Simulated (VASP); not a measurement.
# CoO in VASP: notebook, part 2 of 2

VASP 6.6.1. The steps go on from the part before.

## (3) Single point, PBEsol, collinear spin, ferromagnetic start

This run uses another cell than the first one, of 10.58 Å³/atom.

INCAR

```
SYSTEM = CoO
PREC = Accurate
ENCUT = 600
EDIFF = 1E-6
ISMEAR = 1
SIGMA = 0.05
LREAL = .False.
LASPH = .True.
NELM = 200
ALGO = Normal
ISIF = 2
LWAVE = .False.
LCHARG = .False.
ISPIN = 2
MAGMOM = 2.5 2.5 0 0
LORBIT = 11
LMAXMIX = 4
GGA = PS
NBANDS = 27
GGA_COMPAT = .False.
```

KPOINTS

```
Automatic mesh
0
Gamma
  9 9 5
  0 0 0
```

POSCAR

```
CoO
1.0
    3.0420732544      0.0000000000      0.0000000000
   -1.5210366272      2.6345127185      0.0000000000
    0.0000000000      0.0000000000      5.2817639278
Co O
2 2
Direct
    0.0000000000      0.0000000000      0.0108571788
    0.3333333333      0.6666666667      0.5108487857
    0.0000000000      0.0000000000      0.3641504260
    0.3333333333      0.6666666667      0.8641446095
```

Potentials or basis: VASP PAW PBE potentials, release 64 (Co, O).

The run is started by

```bash
cat potpaw_PBE.64/Co/POTCAR potpaw_PBE.64/O/POTCAR > POTCAR
mpirun -np 1 vasp_std > vasp.out
```

Run time: 2.7 min. Hardware: 1 thread of Oxide Virtual Turin-like, shared host; peak memory 0.21 GiB.

The run converged. Its results:

| Item | Value |
| --- | --- |
| Free energy | -28.3717 eV |
| Pressure | -2.8 GPa |
| Largest force | 0.242 eV/Å |
| Net moment | 4.34 μB per cell |
| Site moments | Co +1.90; O +0.21 μB |
| Valence electrons inside the program's atomic spheres | Co 8.17; O 4.98 |

Forces on the atoms (eV/Å):
```
Co   0.000  0.000 -0.242
Co   0.000  0.000 -0.242
O    0.000  0.000  0.242
O    0.000  0.000  0.242
```

Stress tensor (GPa, compression positive):
```
-4.88  0.00  0.00
 0.00 -4.88  0.00
 0.00  0.00  1.49
```

Levels at points of the mesh, in eV from the Fermi level:
Spin up:
```csv
k point,band 15,band 16,band 17,band 18,band 19,band 20
"(0.00, 0.00, 0.00)",-0.39,0.05,0.69,0.69,0.89,6.09
```
Spin down:
| k point | band 9 | band 10 | band 11 | band 12 | band 13 | band 14 | band 15 | band 16 | band 17 | band 18 |
| --- | --- | --- | --- | --- | --- | --- | --- | --- | --- | --- |
| (0.00, 0.00, 0.00) | -0.90 | -0.90 | -0.35 | -0.35 | -0.35 | 0.58 | 1.27 | 1.27 | 2.46 | 2.46 |

Caveat: the stress differs along the axes, from -5 to 1 GPa; the PAW data sets were made with another functional, which shifts forces and pressure a little; semilocal functionals often make such compounds metallic where correlation or magnetic order opens a gap, which also shifts bond lengths. With open d or f shells a metallic result of PBEsol can be an artefact of self-interaction; +U or a hybrid may open a gap.

## (4) Single point, BLYP+D3(BJ), collinear spin, ferromagnetic start

This run uses another cell than the first one, of 11.42 Å³/atom.

INCAR

```
SYSTEM = CoO
  PREC = Accurate
  ENCUT = 600
  EDIFF = 1E-6
  ISMEAR = 1
  SIGMA = 0.05
  LREAL = .False.
  LASPH = .True.
  NELM = 200
  ALGO = Normal
  ISIF = 2
  LWAVE = .False.
  LCHARG = .False.
  ISPIN = 2
  MAGMOM = 2.5 2.5 0 0
  LORBIT = 11
  LMAXMIX = 4
  GGA = B5
  ALDAX = 1.0
  AGGAX = 1.0
  AGGAC = 1.0
  ALDAC = 0.0
  IVDW = 12
  VDW_S6 = 1.0
  VDW_S8 = 2.6996
  VDW_A1 = 0.4298
  VDW_A2 = 4.2359
  NBANDS = 27
  GGA_COMPAT = .False.
```

KPOINTS is that of step 3.

POSCAR

```
CoO
1.0
    3.1575390690      0.0000000000      0.0000000000
   -1.5787695345      2.7345090472      0.0000000000
    0.0000000000      0.0000000000      5.2897515572
Co O
2 2
Direct
    0.0000000000      0.0000000000      0.0076579958
    0.3333333333      0.6666666667      0.5076590478
    0.0000000000      0.0000000000      0.3673415270
    0.3333333333      0.6666666667      0.8673424294
```

The run is started by

```bash
cat potpaw_PBE.64/Co/POTCAR potpaw_PBE.64/O/POTCAR > POTCAR
mpirun -np 1 vasp_std > vasp.out
```

It took 2.7 min on 1 thread of Oxide Virtual Turin-like, shared host; peak memory 0.23 GiB.

Results (log left out):

- Free energy: -26.8326 eV
- Pressure: 1.8 GPa
- Largest force: 0.522 eV/Å
- Net moment: 5.74 μB per cell
- Site moments: Co +2.44; O +0.32 μB
- Valence electrons inside the program's atomic spheres: Co 8.00; O 5.01
- Dispersion energy per atom: -0.474 eV

Forces on the atoms (eV/Å):
```
Co   0.000  0.000 -0.522
Co   0.000  0.000 -0.522
O    0.000  0.000  0.522
O    0.000  0.000  0.522
```

Stress tensor (GPa, compression positive):
```
0.37 0.00 0.00
0.00 0.37 0.00
0.00 0.00 4.72
```

Levels at points of the mesh, in eV from the Fermi level:
Spin up:
| k point | band 15 | band 16 | band 17 | band 18 | band 19 | band 20 | band 21 | band 22 |
| --- | --- | --- | --- | --- | --- | --- | --- | --- |
| (0.00, 0.00, 0.00) | -0.70 | 0.02 | 0.23 | 0.23 | 0.57 | 5.75 | 7.14 | 13.94 |
Spin down:
```
           k point  band 8  band 9  band 10  band 11  band 12  band 13  band 14  band 15  band 16  band 17
(0.00, 0.00, 0.00)   -4.50   -0.93    -0.93    -0.34    -0.34     0.10     0.87     1.49     1.49     2.62
```

Caveat: the PAW data sets were made with another functional, which shifts forces and pressure a little; semilocal functionals often make such compounds metallic where correlation or magnetic order opens a gap, which also shifts bond lengths. With open d or f shells a metallic result of BLYP can be an artefact of self-interaction; +U or a hybrid may open a gap.

## (5) Relaxation of cell and atoms, PBEsol+D3(BJ), collinear spin, ferromagnetic start

This run uses another cell than the first one, of 11.58 Å³/atom.

INCAR

```
PREC = Accurate
ENCUT = 600
EDIFF = 1E-7
ISMEAR = 1
SIGMA = 0.05
LREAL = F
LASPH = T
NELM = 200
ALGO = Normal
ISIF = 3
LWAVE = F
LCHARG = F
ISPIN = 2
MAGMOM = 2.5 2.5 0 0
LORBIT = 11
LMAXMIX = 4
GGA = PS
IVDW = 12
IBRION = 2
NSW = 60
EDIFFG = -0.05
GGA_COMPAT = F
NELMIN = 4
```

KPOINTS

```
regular mesh
0
Gamma
  9 9 5
```

POSCAR

```
CoO
1.0
    3.1976457400      0.0000000000      0.0000000000
   -1.5988228700      2.7692424500      0.0000000000
    0.0000000000      0.0000000000      5.2287097100
Co O
2 2
Direct
    0.0000000000      0.0000000000      0.0034741400
    0.3333333333      0.6666666667      0.5033624100
    0.0000000000      0.0000000000      0.3716088500
    0.3333333333      0.6666666667      0.8715556000
```

The run is started by

```bash
cat potpaw_PBE.64/Co/POTCAR potpaw_PBE.64/O/POTCAR > POTCAR
mpirun -np 1 vasp_std > vasp.out
```

Run time: 61 min. Hardware: 1 thread of Oxide Virtual Turin-like, shared host; peak memory 0.26 GiB.

The run converged. Its results:

```yaml
Free_energy: -29.2610 eV
Relaxed_volume: 10.15 Å³/atom
Relaxed_cell: a = 2.922 Å, b = 2.922 Å, c = 5.488 Å, α = 90.00°, β = 90.00°, γ = 120.00°
Space_group_after_relaxing_to_0.1_Å: P6_3mc (No. 186)
Energy_gained_by_relaxing: 66.7 meV/atom
Ionic_steps: 34
Pressure_after_relaxing: 0.0 GPa
Largest_force_after_relaxing: 0.012 eV/Å
Net_moment: 3.86 μB per cell
Site_moments: Co +1.70, +1.71; O +0.18 μB
Valence_electrons_inside_the_program's_atomic_spheres: Co 8.23; O 4.98
Dispersion_energy_per_atom: -0.205 eV
```

Forces on the atoms (eV/Å):
```
Co   0.000  0.000  0.012
Co   0.000  0.000  0.009
O    0.000  0.000 -0.009
O    0.000  0.000 -0.012
```

Stress tensor (GPa, compression positive):
```
 0.15  0.00  0.00
 0.00  0.15  0.00
 0.00  0.00 -0.28
```

The path:
| step | energy change (eV) | largest force (eV/Å) | pressure (GPa) | volume (Å³) |
| --- | --- | --- | --- | --- |
| 1 | 0.0000 | 0.2587 | -10.01 | 46.30 |
| 2 | -0.1554 | 0.0237 | -0.89 | 41.62 |
| 3 | -0.1665 | 0.1322 | -0.85 | 40.62 |
| 4 | 0.0163 | 0.4681 | 10.69 | 38.67 |
| 5 | -0.1673 | 0.1550 | -0.04 | 40.44 |
| 6 | -0.1672 | 0.1718 | 0.57 | 40.33 |
| 7 | -0.1848 | 0.2831 | 2.22 | 40.08 |
| 8 | -0.1651 | 0.3374 | 36.73 | 39.66 |
| 9 | -0.1882 | 0.3272 | 3.15 | 40.01 |
| 10 | -0.1907 | 0.3703 | 11.49 | 39.84 |
| 11 | -0.1914 | 0.3641 | 6.48 | 39.91 |
| 12 | -0.1971 | 0.3593 | 4.76 | 39.97 |
| 13 | -0.2100 | 0.3233 | 1.33 | 40.14 |
| 14 | -0.2215 | 0.2671 | -2.39 | 40.48 |
| 15 | -0.2220 | 0.2718 | -3.01 | 40.54 |
| 16 | -0.2275 | 0.2573 | -2.91 | 40.48 |
| 17 | -0.2446 | 0.3773 | 4.80 | 40.30 |
| 18 | -0.1710 | 0.1411 | 12.81 | 39.92 |
| 19 | -0.2399 | 0.3430 | 24.70 | 40.17 |
| 20 | -0.2464 | 0.3656 | 7.72 | 40.27 |
| 21 | -0.2466 | 0.3648 | 10.57 | 40.25 |
| 22 | -0.2473 | 0.3599 | 11.25 | 40.25 |
| 23 | -0.2490 | 0.3349 | 13.44 | 40.25 |
| 24 | -0.2495 | 0.2541 | 18.64 | 40.25 |
| 25 | -0.2528 | 0.2108 | 16.45 | 40.28 |
| 26 | -0.2598 | 0.1628 | 10.56 | 40.38 |
| 27 | -0.2656 | 0.0613 | 1.61 | 40.58 |
| 28 | -0.2659 | 0.0097 | 3.34 | 40.54 |
| 29 | -0.2659 | 0.0073 | 3.06 | 40.54 |
| 30 | -0.2662 | 0.0084 | 2.61 | 40.55 |
| 31 | -0.2667 | 0.0410 | 1.43 | 40.56 |
| 32 | -0.2667 | 0.0474 | 1.24 | 40.56 |
| 33 | -0.2668 | 0.0369 | 0.86 | 40.57 |
| 34 | -0.2668 | 0.0121 | 0.01 | 40.59 |

Final structure:
```xyz
4
Lattice="2.9222 0.0000 0.0000 -1.4611 2.5307 0.0000 0.0000 0.0000 5.4884" Properties=species:S:1:pos:R:3 pbc="T T T"
Co    0.0000    0.0000    0.0967
Co    0.0000    1.6871    2.8413
O     0.0000    0.0000    1.9611
O     0.0000    1.6871    4.7057
```

Levels at points of the mesh, in eV from the Fermi level:
Spin up:
| k point | band 13 | band 14 | band 15 | band 16 | band 17 | band 18 | band 19 | band 20 | band 21 | band 22 |
| --- | --- | --- | --- | --- | --- | --- | --- | --- | --- | --- |
| (0.00, 0.00, 0.00) | -1.93 | -0.47 | -0.47 | -0.27 | 0.71 | 0.71 | 1.23 | 6.43 | 6.84 | 12.92 |
Spin down:
```tsv
k point	band 9	band 10	band 11	band 12	band 13	band 14	band 15	band 16	band 17	band 18
(0.00, 0.00, 0.00)	-0.99	-0.99	-0.73	-0.53	-0.53	0.34	1.00	1.00	2.26	2.26
```

Caveat: the PAW data sets were made with another functional, which shifts forces and pressure a little; semilocal functionals often make such compounds metallic where correlation or magnetic order opens a gap, which also shifts bond lengths. With open d or f shells a metallic result of PBEsol can be an artefact of self-interaction; +U or a hybrid may open a gap.

## (6) Overview

| task | level | cell | gap on the mesh (eV) | pressure (GPa) | moment (μB) | largest force (eV/Å) |
| --- | --- | --- | --- | --- | --- | --- |
| single point | PBEsol+D3(BJ) | a = 3.009, b = 3.009, c = 5.278 Å, angles 90.0, 90.0, 120.0°, 4 atoms, atomic positions A | none | -3.8 | 4.01 | 0.22 |
| single point | PBEsol | a = 3.042, b = 3.042, c = 5.282 Å, angles 90.0, 90.0, 120.0°, 4 atoms, atomic positions B | none | -2.8 | 4.34 | 0.24 |
| single point | BLYP+D3(BJ) | a = 3.158, b = 3.158, c = 5.290 Å, angles 90.0, 90.0, 120.0°, 4 atoms, atomic positions C | none | 1.8 | 5.74 | 0.52 |
| relaxation of cell and atoms | PBEsol+D3(BJ) | relaxed from a = 3.198, b = 3.198, c = 5.229 Å, angles 90.0, 90.0, 120.0°, 4 atoms, atomic positions D | none | 0.0 | 3.86 | 0.01 |

Alike in all rows: potentials or basis VASP PAW PBE potentials, release 64 (Co, O); spin collinear, ferromagnetic start; k mesh 9 × 9 × 5; cutoff (eV) 600; smearing methfessel-paxton 0.05 eV.

Caveats: the PAW data sets were made with another functional, which shifts forces and pressure a little; semilocal functionals often make such compounds metallic where correlation or magnetic order opens a gap, which also shifts bond lengths; the stress differs along the axes, from -6 to 1 GPa (at least some runs); the stress differs along the axes, from -5 to 1 GPa (at least some runs).

Total energies depend on the potentials used, so only differences within one code and one set of settings carry meaning.
